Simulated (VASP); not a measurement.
# BAs (F-43m) in VASP: notebook, part 2 of 2

VASP 6.6.1. Earlier steps stand in the parts before.

## Step 4: Single point, PBE-based screened hybrid with 25 % exact exchange

POSCAR

```
BAs
1.0
    0.0000000000      2.3885011289      2.3885011289
    2.3885011289      0.0000000000      2.3885011289
    2.3885011289      2.3885011289      0.0000000000
B As
1 1
Direct
    0.0000000000      0.0000000000      0.0000000000
    0.7500000000      0.7500000000      0.7500000000
```

INCAR.step1

```
PREC = Accurate
ENCUT = 420
EDIFF = 1E-5
ISMEAR = 0
SIGMA = 0.05
LREAL = F
LASPH = T
NELM = 120
ALGO = Normal
ISIF = 2
LWAVE = T
GGA = PE
NBANDS = 11
GGA_COMPAT = F
```

INCAR.step2

```
PREC = Accurate
ENCUT = 420
EDIFF = 1E-6
ISMEAR = 0
SIGMA = 0.05
LREAL = F
LASPH = T
NELM = 120
ALGO = Normal
ISIF = 2
LWAVE = F
LCHARG = T
GGA = PE
LHFCALC = T
AEXX = 0.25
HFSCREEN = 0.3
PRECFOCK = Normal
LELF = T
LVHAR = T
ISTART = 1
NBANDS = 11
GGA_COMPAT = F
```

KPOINTS

```
Automatic mesh
0
Gamma
  4 4 4
```

Potentials or basis: VASP PAW PBE potentials, release 64 (B, As).

On the command line:

```
$ cat potpaw_PBE.64/B/POTCAR potpaw_PBE.64/As/POTCAR > POTCAR
$ cp INCAR.step1 INCAR
$ mpirun -np 1 vasp_std > vasp.out
$ cp INCAR.step2 INCAR
$ mpirun -np 1 vasp_std > vasp.out
```

OUTCAR:

```text
PREC = Accurate
   ENCUT = 420
   EDIFF = 1E-6
   ISMEAR = 0
   LREAL = F
   LASPH = T
   NELM = 120
   ISIF = 2
   GGA = PE
   LHFCALC = T
   AEXX = 0.25
   HFSCREEN = 0.3
   PRECFOCK = Normal
   ISTART = 1

 ion  position               nearest neighbor table
   1  0.000  0.000  0.000-   2 2.07   2 2.07   2 2.07   2 2.07
   2  0.750  0.750  0.750-   1 2.07   1 2.07   1 2.07   1 2.07

  LATTYP: Found a face centered cubic cell.
 ALAT       =     4.7770022578

  Lattice vectors:

 A1 = (   0.0000000000,   2.3885011289,   2.3885011289)
 A2 = (   2.3885011289,   0.0000000000,   2.3885011289)
 A3 = (   2.3885011289,   2.3885011289,   0.0000000000)

Analysis of symmetry for initial positions (statically):
=====================================================================
 Subroutine PRICEL returns:
 Original cell was already a primitive cell.

 Routine SETGRP: Setting up the symmetry group for a
 face centered cubic supercell.
[... 163 lines left out ...]
 fundamental gap:      1.9241999217
 Fermi energy:         6.0790199419

 k-point     1 :       0.0000    0.0000    0.0000
  band No.  band energies     occupation
      1     -10.9996      2.00000
      2       5.8178      2.00000
      3       5.8178      2.00000
      4       5.8178      2.00000
      5       9.7655      0.00000
      6       9.7655      0.00000
      7       9.7655      0.00000
      8      11.5246      0.00000
      9      16.2648      0.00000
     10      19.6474      0.00000
     11      19.6474      0.00000
[... 85 lines left out ...]
 k-point     8 :      -0.2500    0.5000    0.2500
  band No.  band energies     occupation
      1      -6.1421      2.00000
      2      -3.0517      2.00000
      3      -0.0620      2.00000
      4       0.2487      2.00000
      5      11.7977      0.00000
      6      12.7716      0.00000
      7      13.3052      0.00000
      8      13.7595      0.00000
      9      19.3817      0.00000
     10      22.6291      0.00000
     11      22.6712      0.00000

------------------------ aborting loop because EDIFF is reached ----------------------------------------

  FORCE on cell =-STRESS in cart. coord.  units (eV):
  Direction    XX          YY          ZZ          XY          YZ          ZX
  --------------------------------------------------------------------------------------
  -------------------------------------------------------------------------------------
  Total        0.0706012      0.0706012      0.0706012     -0.0000000      0.0000000     -0.0000000
  in kB        4.1506545      4.1506545      4.1506545     -0.0000000      0.0000000     -0.0000000
  external PRESSURE =       4.1506545 kB  Pullay stress =       0.0000000 kB

 VOLUME and BASIS-vectors are now :
 -----------------------------------------------------------------------------
  energy-cutoff  :      420.00
  volume of cell :       27.25
      direct lattice vectors                 reciprocal lattice vectors
     0.000000000  2.388501129  2.388501129    -0.209336305  0.209336305  0.209336305
     2.388501129  0.000000000  2.388501129     0.209336305 -0.209336305  0.209336305
     2.388501129  2.388501129  0.000000000     0.209336305  0.209336305 -0.209336305

 POSITION                                       TOTAL-FORCE (eV/Angst)
 -----------------------------------------------------------------------------------
      0.00000      0.00000      0.00000        -0.000000      0.000000     -0.000000
      3.58275      3.58275      3.58275         0.000000     -0.000000      0.000000
 -----------------------------------------------------------------------------------
    total drift:                                0.000002     -0.000000     -0.000002

  FREE ENERGIE OF THE ION-ELECTRON SYSTEM (eV)
  ---------------------------------------------------
  free  energy   TOTEN  =       -12.7418368776 eV

  energy  without entropy=      -12.7418368776  energy(sigma->0) =      -12.74183688
```

OUTCAR.step1:

```text
PREC = Accurate
   ENCUT = 420
   EDIFF = 1E-5
   ISMEAR = 0
   LREAL = F
   LASPH = T
[... 314 lines left out ...]
 -----------------------------------------------------------------------------------
      0.00000      0.00000      0.00000        -0.000000     -0.000000     -0.000000
      3.58275      3.58275      3.58275         0.000000      0.000000      0.000000
 -----------------------------------------------------------------------------------
    total drift:                               -0.000000     -0.000000     -0.000000

  FREE ENERGIE OF THE ION-ELECTRON SYSTEM (eV)
  ---------------------------------------------------
  free  energy   TOTEN  =       -11.2272106202 eV

  energy  without entropy=      -11.2272106202  energy(sigma->0) =      -11.22721062
```

OSZICAR.step1:

```text
N       E                     dE             d eps       ncg     rms          rms(c)
DAV:   1     0.101469549679E+02    0.10147E+02   -0.32737E+03   176   0.535E+02
DAV:   2    -0.113071610772E+02   -0.21454E+02   -0.20329E+02   256   0.953E+01
DAV:   3    -0.119001677783E+02   -0.59301E+00   -0.59125E+00   218   0.149E+01
DAV:   4    -0.119018788729E+02   -0.17111E-02   -0.17111E-02   194   0.904E-01
DAV:   5    -0.119018810270E+02   -0.21541E-05   -0.21541E-05   219   0.371E-02    0.500E+00
DAV:   6    -0.112972034544E+02    0.60468E+00   -0.16752E+00   188   0.522E+00    0.241E+00
DAV:   7    -0.112337916490E+02    0.63412E-01   -0.19474E-01   200   0.217E+00    0.101E+00
DAV:   8    -0.112266297591E+02    0.71619E-02   -0.23343E-02   188   0.854E-01    0.106E-01
DAV:   9    -0.112270118899E+02   -0.38213E-03   -0.87509E-04   206   0.165E-01    0.638E-02
DAV:  10    -0.112272050900E+02   -0.19320E-03   -0.23889E-04   190   0.939E-02    0.123E-02
DAV:  11    -0.112272106202E+02   -0.55302E-05   -0.53528E-06   198   0.154E-02
   1 F= -.11227211E+02 E0= -.11227211E+02  d E =-.464435E-12
```

It took 44 s on 1 thread of Intel Xeon 8481C, shared host; peak memory 0.24 GiB.

What came out:

| Property | Result |
| --- | --- |
| Free energy | -12.7418 eV |
| Pressure | 0.4 GPa |
| Band gap on the k mesh | 1.92 eV (least direct gap 3.95 eV) |

Caveat: the k points lie up to 0.57 Å⁻¹ apart; the PAW data sets were made with another functional, which shifts forces and pressure a little.

## Step 5: Single point, PBE, non-collinear spin, zero start, spin-orbit coupling

INCAR

```
SYSTEM = BAs
PREC = Accurate
ENCUT = 500
EDIFF = 1E-6
ISMEAR = -5
SIGMA = 0.1
LREAL = .False.
LASPH = .True.
NELM = 200
ALGO = Normal
ISIF = 2
LWAVE = .False.
LCHARG = .True.
MAGMOM = 0 0 0 0 0 0
LORBIT = 11
LSORBIT = .True.
GGA_COMPAT = .False.
LORBMOM = .True.
GGA = PE
LVHAR = .True.
NBANDS = 20
```

KPOINTS

```
Automatic mesh
0
Gamma
  8 8 8
  0 0 0
```

POSCAR is that of step 4.

On the command line:

```
$ cat potpaw_PBE.64/B/POTCAR potpaw_PBE.64/As/POTCAR > POTCAR
$ mpirun -np 1 vasp_ncl > vasp.out
```

It took 61 s on 1 thread of Intel Xeon (Emerald Rapids), shared host; peak memory 0.25 GiB.

The run converged. Its results:

```yaml
Free_energy: -11.4145 eV
Pressure: 3.5 GPa
Net_moment: 0.00 μB per cell
Valence_electrons_inside_the_program's_atomic_spheres: B 1.84; As 2.92
```

Moments on the atoms (μB; x, y, z):
```
B   0.00 0.00 0.00
As  0.00 0.00 0.00
```

Caveat: the cell stands under pressure.

## Step 6: Single point, PBE-based screened hybrid with 50 % exact exchange

POSCAR is that of step 5.

INCAR.step1

```
PREC = Accurate ; ENCUT = 420
EDIFF = 1E-5 ; ISMEAR = 0
SIGMA = 0.05 ; LREAL = F
LASPH = T ; NELM = 120
ALGO = Normal ; ISIF = 2
LWAVE = T ; LCHARG = F
NBANDS = 11 ; GGA = PE
GGA_COMPAT = F
```

INCAR.step2

```
PREC = Accurate ; ENCUT = 420
EDIFF = 1E-6 ; ISMEAR = 0
SIGMA = 0.05 ; LREAL = F
LASPH = T ; NELM = 120
ALGO = Normal ; ISIF = 2
LWAVE = F ; LCHARG = F
GGA = PE ; LHFCALC = T
AEXX = 0.5 ; HFSCREEN = 0.20787
PRECFOCK = Normal ; NBANDS = 11
ISTART = 1 ; GGA_COMPAT = F
```

KPOINTS

```
Automatic mesh
0
Gamma
  4 4 4
```

Potentials or basis: VASP PAW PBE potentials, release 64 (B, As).

On the command line:

```
$ cat potpaw_PBE.64/B/POTCAR potpaw_PBE.64/As/POTCAR > POTCAR
$ cp INCAR.step1 INCAR
$ mpirun -np 1 vasp_std > vasp.out
$ cp INCAR.step2 INCAR
$ mpirun -np 1 vasp_std > vasp.out
```

It took 2.2 min on 1 thread of Intel Xeon 8481C, shared host; peak memory 0.24 GiB.

Results (log left out):

* Free energy: -15.0522 eV
* Pressure: -3.8 GPa
* Band gap on the k mesh: 2.88 eV (least direct gap 5.09 eV)

Levels at points of the mesh, in eV from the valence-band top:
```csv
k point,band 1,band 2,band 3,band 4,band 5,band 6,band 7,band 8,band 9
"(0.00, 0.00, 0.00)",-18.40,0.00,0.00,0.00,5.09,5.09,5.09,7.26,11.79
"(0.50, 0.00, 0.00)",-14.89,-10.48,-2.12,-2.12,4.61,6.72,6.72,11.25,15.57
"(0.50, 0.50, 0.00)",-13.20,-10.32,-4.79,-4.79,2.88,3.00,14.61,14.61,16.13
```

Caveat: the k points lie up to 0.57 Å⁻¹ apart; the PAW data sets were made with another functional, which shifts forces and pressure a little. A k mesh can miss the band edges.

## Step 7: Summary

```csv
level,spin,k mesh,cutoff (eV),smearing,grid for exact exchange (PRECFOCK),share of exact exchange,screening parameter,gap on the mesh (eV),pressure (GPa)
HF,off,4 × 4 × 4,420,gaussian 0.05 eV,Normal,1,-,8.00,2.5
PBE,off,4 × 4 × 4,500,gaussian 0.05 eV,-,-,-,1.41,4.0
PBE-based screened hybrid with 25 % exact exchange,off,4 × 4 × 4,420,gaussian 0.05 eV,Normal,0.25,0.3 1/Å,1.92,0.4
PBE,"non-collinear, zero start, SOC",8 × 8 × 8,500,tetrahedron,-,-,-,-,3.5
PBE-based screened hybrid with 50 % exact exchange,off,4 × 4 × 4,420,gaussian 0.05 eV,Normal,0.5,0.20787 1/Å,2.88,-3.8
```

Alike in all rows: task single point; potentials or basis VASP PAW PBE potentials, release 64 (B, As); cell as given.

Caveats: some runs use coarse meshes; the PAW data sets were made with another functional, which shifts forces and pressure a little (at least some runs); the cell stands under pressure (at least some runs).

Total energies depend on the potentials used, so only differences within one code and one set of settings carry meaning.
